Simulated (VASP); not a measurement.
# WC (P-6m2) in VASP: settings compared

The runs below take WC through single point, relaxation of the atoms, with r2SCAN, PBEsol.

All numbers are computed with VASP 6.6.1; they aren't measurements. Logs are shortened: lines on timing, memory, paths and dates and some standing lists are left out, and cuts for length are marked.

## (1) The cell of the first run

It takes space group P-6m2 (No. 187, hexagonal). The conventional cell has a = 2.913 Å, b = 2.913 Å, c = 2.836 Å, α = 90.00°, β = 90.00°, γ = 120.00°. W (site symmetry -6m2) has 6 C at 2.20 Å and 8 W at 2.84 to 2.91 Å within 3.0 Å. C (site symmetry -6m2) has 6 W at 2.20 Å and 8 C at 2.84 to 2.91 Å within 3.0 Å.

## (2) Single point, r2SCAN

POSCAR reads:

```
WC
1.0
    2.9128406500      0.0000000000      0.0000000000
   -1.4564203300      2.5225940000      0.0000000000
    0.0000000000      0.0000000000      2.8361769500
W C
1 1
Direct
    0.0000000000      0.0000000000      0.0000000000
    0.6666666700      0.3333333300      0.5000000000
```

INCAR.step1 reads:

```
PREC = Accurate ; ENCUT = 1430
ISMEAR = -1 ; SIGMA = 0.1
LREAL = False ; LASPH = True
NELM = 120 ; NBANDS = 16
GGA = PE ; ALGO = Normal
EDIFF = 1E-5 ; LWAVE = True
LCHARG = False ; GGA_COMPAT = False
```

INCAR.step2 reads:

```
PREC = Accurate ; ENCUT = 1430
EDIFF = 1E-6 ; ISMEAR = -1
SIGMA = 0.1 ; LREAL = False
LASPH = True ; NELM = 120
ALGO = Normal ; ISIF = 2
LWAVE = False ; LCHARG = False
METAGGA = R2SCAN ; LMIXTAU = True
NBANDS = 16 ; ISTART = 1
GGA_COMPAT = False
```

KPOINTS reads:

```
regular mesh
0
Gamma
  13 13 12
```

Potentials or basis: VASP PAW PBE potentials, release 64 (W_sv, C_h).

The run is started by

```
$ cat potpaw_PBE.64/W_sv/POTCAR potpaw_PBE.64/C_h/POTCAR > POTCAR
$ cp INCAR.step1 INCAR
$ mpirun -np 1 vasp_std > vasp.out
$ cp INCAR.step2 INCAR
$ mpirun -np 1 vasp_std > vasp.out
```

OUTCAR:

```text
PREC = Accurate
   ENCUT = 1430
   EDIFF = 1E-6
   ISMEAR = -1
   LREAL = False
   LASPH = True
   NELM = 120
   ISIF = 2
   METAGGA = R2SCAN
   ISTART = 1

 ion  position               nearest neighbor table
   1  0.000  0.000  0.000-   2 2.20   2 2.20   2 2.20   2 2.20   2 2.20   2 2.20
   2  0.667  0.333  0.500-   1 2.20   1 2.20   1 2.20   1 2.20   1 2.20   1 2.20

  LATTYP: Found a hexagonal cell.
 ALAT       =     2.9128406500
 C/A-ratio  =     0.9736807779

  Lattice vectors:

 A1 = (   2.9128406500,   0.0000000000,   0.0000000000)
 A2 = (  -1.4564203300,   2.5225940000,   0.0000000000)
 A3 = (   0.0000000000,   0.0000000000,   2.8361769500)

Analysis of symmetry for initial positions (statically):
=====================================================================
 Subroutine PRICEL returns:
 Original cell was already a primitive cell.

 Routine SETGRP: Setting up the symmetry group for a
 hexagonal supercell.

 Subroutine GETGRP returns: Found 12 space group operations
 (whereof 12 operations were pure point group operations)
 out of a pool of 24 trial point group operations.

The static configuration has the point symmetry D_3h.

Analysis of symmetry for dynamics (positions and initial velocities):
=====================================================================
 Subroutine PRICEL returns:
 Original cell was already a primitive cell.

 Routine SETGRP: Setting up the symmetry group for a
 hexagonal supercell.

 Subroutine GETGRP returns: Found 12 space group operations
 (whereof 12 operations were pure point group operations)
 out of a pool of 24 trial point group operations.

The dynamic configuration has the point symmetry D_3h.

 Subroutine INISYM returns: Found 12 space group operations
 (whereof 12 operations are pure point group operations),
 and found     1 'primitive' translations

----------------------------------------------------------------------------------------

                                     Primitive cell

  volume of cell :      20.8400

  direct lattice vectors                    reciprocal lattice vectors
     2.912840650  0.000000000  0.000000000     0.343307486  0.198208670  0.000000000
    -1.456420330  2.522594000  0.000000000     0.000000000  0.396417339  0.000000000
     0.000000000  0.000000000  2.836176950     0.000000000  0.000000000  0.352587309

  length of vectors
     2.912840650  2.912840652  2.836176950     0.396417339  0.396417339  0.352587309

  position of ions in fractional coordinates (direct lattice)
[... 79 lines left out ...]
   EDIFF  = 0.1E-05   stopping-criterion for ELM
   LREAL  =      F    real-space projection
   EDIFFG = 0.1E-04   stopping-criterion for IOM
   NSW    =      0    number of steps for IOM
   IBRION =     -1    ionic relax: 0-MD 1-quasi-New 2-CG
   NFREE  =      0    steps in history (QN), initial steepest desc. (CG)
   ISIF   =      2    stress and relaxation
   ISYM   =      2    0-nonsym 1-usesym 2-fastsym
   POTIM  = 0.5000    time-step for ionic-motion
   TEBEG  =    0.0;   TEEND  =   0.0 temperature during run
   PSTRESS=    0.0 pullay stress
   NELECT =      18.0000    total number of electrons
   NUPDOWN=      -1.0000    fix difference up-down
   EMIN   =  10.00;   EMAX   =-10.00  energy-range for DOS
   EFERMI =   0.00;   METHOD = LEGACY
   ISMEAR =    -1;   SIGMA  =   0.10  broadening in eV -4-tet -1-fermi 0-gaus
   EFERMI_NEDOS =   21; number of points for ismear=-14 and -15
   IALGO  =     38    algorithm
   IMIX   =      4    mixing-type and parameters
     AMIX     =   0.40;   BMIX     =  1.00
     AMIX_MAG =   1.60;   BMIX_MAG =  1.00
  volume/ion in A,a.u.               =      10.42        70.32
  Fermi-wavevector in a.u.,A,eV,Ry     =   1.559073  2.946221 33.071811  2.430710
  Thomas-Fermi vector in A             =   2.662485
   LORBIT       =      0    0 simple, 1 ext, 2 COOP (PROOUT), +10 PAW based schemes
   METAGGA = R2SCAN    functional components
   LHFCALC =     F    Hartree Fock is set to
   AEXX    =    0.0000 exact exchange contribution
   IVDW    =     0    specifies the selected vdW correction
   LEPSILON=     F    determine dielectric tensor
   LRPA    =     F    only Hartree local field effects (RPA)
 non-spin polarized calculation
  energy-cutoff  :     1430.00
  volume of cell :       20.84
 maximum number of plane-waves:      2586
 NGX is ok and might be reduce to    36

 number of electron      18.0000000 magnetization

 Free energy of the ion-electron system (eV)
  ---------------------------------------------------
  ext. energy  EPLUGINS =         0.00000000
  ---------------------------------------------------
  free energy    TOTEN  =       -61.62949992 eV

  energy without entropy =      -61.62050882  energy(sigma->0) =      -61.62500437

 E-fermi :  11.2472     XC(G=0): -14.9459

 val. band max:       11.2424866914   @ k =   0.0769   0.0000   0.3333
 cond. band min:      11.2822871473   @ k =   0.0769   0.0769   0.5000
 fundamental gap:      0.0398004559
 Fermi energy:        11.2472138870

 k-point     1 :       0.0000    0.0000    0.0000
  band No.  band energies     occupation
      1     -64.7193      2.00000
      2     -28.0211      2.00000
      3     -27.9244      2.00000
      4     -27.9244      2.00000
      5      -3.9746      2.00000
      6       6.7709      2.00000
[... 433 lines left out ...]
      3     -28.0496      2.00000
      4     -27.9628      2.00000
      5      -3.2038      2.00000
      6       6.5672      2.00000
[... 8 lines left out ...]
     15      25.7077      0.00000
     16      29.9660      0.00000

 [... further k-points ...]

------------------------ aborting loop because EDIFF is reached ----------------------------------------

  FORCE on cell =-STRESS in cart. coord.  units (eV):
  Direction    XX          YY          ZZ          XY          YZ          ZX
  --------------------------------------------------------------------------------------
  -------------------------------------------------------------------------------------
  Total        0.2107986      0.2107986      0.2242448     -0.0000000      0.0000000      0.0000000
  in kB       16.2061886     16.2061886     17.2399326     -0.0000000      0.0000000      0.0000000
  external PRESSURE =      16.5507699 kB  Pullay stress =       0.0000000 kB

 VOLUME and BASIS-vectors are now :
 -----------------------------------------------------------------------------
  energy-cutoff  :     1430.00
  volume of cell :       20.84
      direct lattice vectors                 reciprocal lattice vectors
     2.912840650  0.000000000  0.000000000     0.343307486  0.198208670  0.000000000
    -1.456420330  2.522594000  0.000000000     0.000000000  0.396417339  0.000000000
     0.000000000  0.000000000  2.836176950     0.000000000  0.000000000  0.352587309

 POSITION                                       TOTAL-FORCE (eV/Angst)
 -----------------------------------------------------------------------------------
      0.00000      0.00000      0.00000         0.000000      0.000000      0.000000
      1.45642      0.84086      1.41809        -0.000000      0.000000      0.000000
 -----------------------------------------------------------------------------------
    total drift:                               -0.000005      0.000003      0.000000

  FREE ENERGIE OF THE ION-ELECTRON SYSTEM (eV)
  ---------------------------------------------------
  free  energy   TOTEN  =       -61.6294999181 eV

  energy  without entropy=      -61.6205088194  energy(sigma->0) =      -61.62500437
```

Run time: 6.5 min. Hardware: 1 thread of AMD EPYC 9R14 (Zen 4), shared host; peak memory 0.36 GiB.

Results:

- Free energy: -61.6295 eV
- Pressure: 1.7 GPa
- Band gap on the k mesh: zero (bands 9 and 10 overlap by 1.32 eV)

Stress tensor (GPa, compression positive):
```
1.62 0.00 0.00
0.00 1.62 0.00
0.00 0.00 1.72
```

Levels at points of the mesh, in eV from the Fermi level:
| k point | band 6 | band 7 | band 8 | band 9 | band 10 | band 11 | band 12 | band 13 |
| --- | --- | --- | --- | --- | --- | --- | --- | --- |
| (0.00, 0.00, 0.00) | -4.48 | -3.49 | -3.49 | 0.11 | 3.39 | 3.39 | 5.93 | 5.93 |
| (0.00, 0.00, 0.50) | -8.99 | -2.12 | -2.12 | -0.58 | -0.58 | 3.83 | 4.81 | 4.81 |

Caveat: the PAW data sets were made with another functional, which shifts forces and pressure a little; spin-orbit coupling is left out, which moves the levels of the heavy elements.

## (3) Single point, PBEsol

This run uses another cell than the first one, of 10.29 Å³/atom.

INCAR reads:

```
PREC = Accurate
ENCUT = 1300
EDIFF = 1E-6
ISMEAR = -1
SIGMA = 0.1
LREAL = False
LASPH = True
NELM = 120
ALGO = Normal
ISIF = 2
LWAVE = False
LCHARG = True
GGA = PS
LELF = True
LVHAR = True
NBANDS = 16
GGA_COMPAT = False
```

KPOINTS reads:

```
regular mesh
0
Gamma
  12 12 11
```

POSCAR reads:

```
WC
1.0
    2.8991560339      0.0000000000      0.0000000000
   -1.4495780169      2.5107427749      0.0000000000
    0.0000000000      0.0000000000      2.8276106519
W C
1 1
Direct
    0.0000000000      0.0000000000      0.0000000000
    0.6666666667      0.3333333333      0.5000000000
```

Potentials or basis: VASP PAW PBE potentials, release 64 (W_sv, C_h).

The run is started by

```
$ cat potpaw_PBE.64/W_sv/POTCAR potpaw_PBE.64/C_h/POTCAR > POTCAR
$ mpirun -np 1 vasp_std > vasp.out
```

OUTCAR:

```text
PREC = Accurate
   ENCUT = 1300
   EDIFF = 1E-6
   ISMEAR = -1
   LREAL = False
   LASPH = True
   NELM = 120
   ISIF = 2
   GGA = PS

 ion  position               nearest neighbor table
   1  0.000  0.000  0.000-   2 2.19   2 2.19   2 2.19   2 2.19   2 2.19   2 2.19
   2  0.667  0.333  0.500-   1 2.19   1 2.19   1 2.19   1 2.19   1 2.19   1 2.19

  LATTYP: Found a hexagonal cell.
 ALAT       =     2.8991560339
 C/A-ratio  =     0.9753219968

  Lattice vectors:

[... 641 lines left out ...]
 [... further k-points ...]

------------------------ aborting loop because EDIFF is reached ----------------------------------------

  FORCE on cell =-STRESS in cart. coord.  units (eV):
  Direction    XX          YY          ZZ          XY          YZ          ZX
  --------------------------------------------------------------------------------------
  -------------------------------------------------------------------------------------
  Total        0.1252753      0.1252753      0.1587188      0.0000000      0.0000000     -0.0000000
  in kB        9.7517490      9.7517490     12.3550808      0.0000000      0.0000000     -0.0000000
  external PRESSURE =      10.6195262 kB  Pullay stress =       0.0000000 kB

 VOLUME and BASIS-vectors are now :
 -----------------------------------------------------------------------------
  energy-cutoff  :     1300.00
  volume of cell :       20.58
      direct lattice vectors                 reciprocal lattice vectors
     2.899156034  0.000000000  0.000000000     0.344927968  0.199144255  0.000000000
    -1.449578017  2.510742775  0.000000000     0.000000000  0.398288510  0.000000000
     0.000000000  0.000000000  2.827610652     0.000000000  0.000000000  0.353655479

 POSITION                                       TOTAL-FORCE (eV/Angst)
 -----------------------------------------------------------------------------------
      0.00000      0.00000      0.00000         0.000000      0.000000      0.000000
      1.44958      0.83691      1.41381        -0.000000      0.000000      0.000000
 -----------------------------------------------------------------------------------
    total drift:                               -0.000000      0.000000      0.000000

  FREE ENERGIE OF THE ION-ELECTRON SYSTEM (eV)
  ---------------------------------------------------
  free  energy   TOTEN  =       -23.9125754457 eV

  energy  without entropy=      -23.9042270765  energy(sigma->0) =      -23.90840126
```

stdout:

```text
POSCAR found type information on POSCAR W C
 POSCAR found :  2 types and       2 ions
 scaLAPACK will be used
 -----------------------------------------------------------------------------
|                                                                             |
|                                                                             |
|     You enforced a specific xc type in the INCAR file but a different       |
|     I HOPE YOU KNOW WHAT YOU ARE DOING!                                     |
|                                                                             |
 -----------------------------------------------------------------------------

 LDA part: xc-table for (Slater+PW92), standard interpolation
 POSCAR, INCAR and KPOINTS ok, starting setup
 FFT: planning ... GRIDC
 FFT: planning ... GRID_SOFT
 FFT: planning ... GRID
 WAVECAR not read
 entering main loop
```

It took 3.9 min on 1 thread of AMD EPYC, shared host; peak memory 0.29 GiB.

What came out:

- Free energy: -23.9126 eV
- Pressure: 1.1 GPa
- Band gap on the k mesh: zero (bands 9 and 10 overlap by 1.18 eV)

Caveat: the PAW data sets were made with another functional, which shifts forces and pressure a little; spin-orbit coupling is left out, which moves the levels of the heavy elements.

## (4) Relaxation of the atoms, r2SCAN

This run uses another cell than the first one, of 11.05 Å³/atom.

POSCAR reads:

```
WC
1.0
    2.9699696800      0.0000000000      0.0000000000
   -1.4849848400      2.5720691900      0.0000000000
    0.0000000000      0.0000000000      2.8918023800
W C
1 1
Direct
    0.0000000000      0.0000000000      0.0000000000
    0.6666666700      0.3333333300      0.5000000000
```

INCAR.step1 reads:

```
SYSTEM = WC
ALGO     = Normal         ! electronic algorithm
EDIFF    = 1E-4           ! SCF threshold, eV
ENCUT    = 520            ! plane-wave cutoff, eV
GGA      = PE             ! functional
ISMEAR   = -1             ! smearing method
LASPH    = .TRUE.         ! aspherical terms in the spheres
LCHARG   = .FALSE.        ! write CHGCAR
LREAL    = .FALSE.        ! projectors in reciprocal space
LWAVE    = .TRUE.         ! write WAVECAR
NELM     = 60             ! most SCF steps
PREC     = Accurate       ! precision mode
SIGMA    = 0.1            ! smearing width, eV
```

INCAR.step2 reads:

```
SYSTEM = WC
ALGO     = Normal         ! electronic algorithm
EDIFF    = 1E-6           ! SCF threshold, eV
EDIFFG   = -0.01          ! ionic threshold
ENCUT    = 520            ! plane-wave cutoff, eV
IBRION   = 2              ! ionic algorithm
ISIF     = 2              ! what is computed and relaxed
ISMEAR   = -1             ! smearing method
ISTART   = 1            
LASPH    = .TRUE.         ! aspherical terms in the spheres
LCHARG   = .FALSE.        ! write CHGCAR
LMIXTAU  = .TRUE.       
LREAL    = .FALSE.        ! projectors in reciprocal space
LWAVE    = .FALSE.        ! write WAVECAR
METAGGA  = R2SCAN         ! meta-GGA
NELM     = 60             ! most SCF steps
NSW      = 50             ! ionic steps
PREC     = Accurate       ! precision mode
SIGMA    = 0.1            ! smearing width, eV
```

KPOINTS reads:

```
k-points
0
G
  13 13 12
  0 0 0
```

Potentials or basis: VASP PAW PBE potentials, release 64 (W_sv, C).

The run is started by

```
$ cat potpaw_PBE.64/W_sv/POTCAR potpaw_PBE.64/C/POTCAR > POTCAR
$ cp INCAR.step1 INCAR
$ mpirun -np 1 vasp_std > vasp.out
$ cp INCAR.step2 INCAR
$ mpirun -np 1 vasp_std > vasp.out
```

OUTCAR:

```text
SYSTEM = WC
   EDIFF = 1E-6
   EDIFFG = -0.01
   ENCUT = 520
   IBRION = 2
   ISIF = 2
   ISMEAR = -1
   ISTART = 1
   LASPH = .TRUE.
   LREAL = .FALSE.
   METAGGA = R2SCAN
   NELM = 60
   NSW = 50
   PREC = Accurate

 ion  position               nearest neighbor table
   1  0.000  0.000  0.000-   2 2.24   2 2.24   2 2.24   2 2.24   2 2.24   2 2.24
   2  0.667  0.333  0.500-   1 2.24   1 2.24   1 2.24   1 2.24   1 2.24   1 2.24

  LATTYP: Found a hexagonal cell.
 ALAT       =     2.9699696800
 C/A-ratio  =     0.9736807751
[... 576 lines left out ...]

  FORCE on cell =-STRESS in cart. coord.  units (eV):
  Direction    XX          YY          ZZ          XY          YZ          ZX
  --------------------------------------------------------------------------------------
  -------------------------------------------------------------------------------------
  Total       -2.5457770     -2.5457770     -2.9957928      0.0000000      0.0000000     -0.0000000
  in kB     -184.6407995   -184.6407993   -217.2796620      0.0000000      0.0000000     -0.0000000
  external PRESSURE =    -195.5204203 kB  Pullay stress =       0.0000000 kB

 VOLUME and BASIS-vectors are now :
 -----------------------------------------------------------------------------
  energy-cutoff  :      520.00
  volume of cell :       22.09
      direct lattice vectors                 reciprocal lattice vectors
     2.969969680  0.000000000  0.000000000     0.336703774  0.194396015  0.000000000
    -1.484984840  2.572069190  0.000000000     0.000000000  0.388792029  0.000000000
     0.000000000  0.000000000  2.891802380     0.000000000  0.000000000  0.345805096

 POSITION                                       TOTAL-FORCE (eV/Angst)
 -----------------------------------------------------------------------------------
      0.00000      0.00000      0.00000        -0.000000      0.000000      0.000000
      1.48498      0.85736      1.44590         0.000000     -0.000000      0.000000
 -----------------------------------------------------------------------------------
    total drift:                               -0.000003      0.000002     -0.000000

  FREE ENERGIE OF THE ION-ELECTRON SYSTEM (eV)
  ---------------------------------------------------
  free  energy   TOTEN  =       -61.5443924943 eV

  energy  without entropy=      -61.5351637306  energy(sigma->0) =      -61.53977811

 reached required accuracy - stopping structural energy minimisation
```

Run time: 74 s. Hardware: 1 thread of Intel Xeon 8481C, shared host; peak memory 0.18 GiB.

Results:

- Free energy: -61.5444 eV
- Pressure after relaxing: -19.6 GPa
- Band gap on the k mesh: zero (bands 9 and 10 overlap by 1.24 eV)

Stress tensor (GPa, compression positive):
```
-18.46   0.00   0.00
  0.00 -18.46   0.00
  0.00   0.00 -21.73
```

Final structure:
```
W C
1.0
     2.96997    0.00000    0.00000
    -1.48498    2.57207    0.00000
     0.00000    0.00000    2.89180
W C
1 1
Direct
  0.00000 0.00000 0.00000
  0.66667 0.33333 0.50000
```

Levels at points of the mesh, in eV from the Fermi level:
```tsv
k point	band 5	band 6	band 7	band 8	band 9	band 10	band 11	band 12	band 13
(0.00, 0.00, 0.00)	-14.76	-4.14	-3.25	-3.25	0.10	3.12	3.12	5.60	5.60
(0.00, 0.00, 0.50)	-11.01	-8.61	-1.96	-1.96	-0.52	-0.52	3.58	4.64	4.64
```

Caveat: the PAW data sets were made with another functional, which shifts forces and pressure a little; spin-orbit coupling is left out, which moves the levels of the heavy elements.

## (5) Summary

| task | level | potentials or basis | cell | k mesh | cutoff (eV) | gap on the mesh (eV) | pressure (GPa) |
| --- | --- | --- | --- | --- | --- | --- | --- |
| single point | r2SCAN | VASP PAW PBE potentials, release 64 (W_sv, C_h) | a = 2.913, b = 2.913, c = 2.836 Å, angles 90.0, 90.0, 120.0°, 2 atoms | 13 × 13 × 12 | 1430 | none | 1.7 |
| single point | PBEsol | VASP PAW PBE potentials, release 64 (W_sv, C_h) | a = 2.899, b = 2.899, c = 2.828 Å, angles 90.0, 90.0, 120.0°, 2 atoms | 12 × 12 × 11 | 1300 | none | 1.1 |
| relaxation of the atoms | r2SCAN | VASP PAW PBE potentials, release 64 (W_sv, C) | atoms relaxed from a = 2.970, b = 2.970, c = 2.892 Å, angles 90.0, 90.0, 120.0°, 2 atoms | 13 × 13 × 12 | 520 | none | -19.6 |

Alike in all rows: no spin polarisation; smearing fermi-dirac 0.1 eV.

Caveats: the PAW data sets were made with another functional, which shifts forces and pressure a little; spin-orbit coupling is left out, which moves the levels of the heavy elements.

Total energies depend on the potentials used, so only differences within one code and one set of settings carry meaning.

The gap in the log of VASP goes by the Fermi energy; the results here count the filled bands.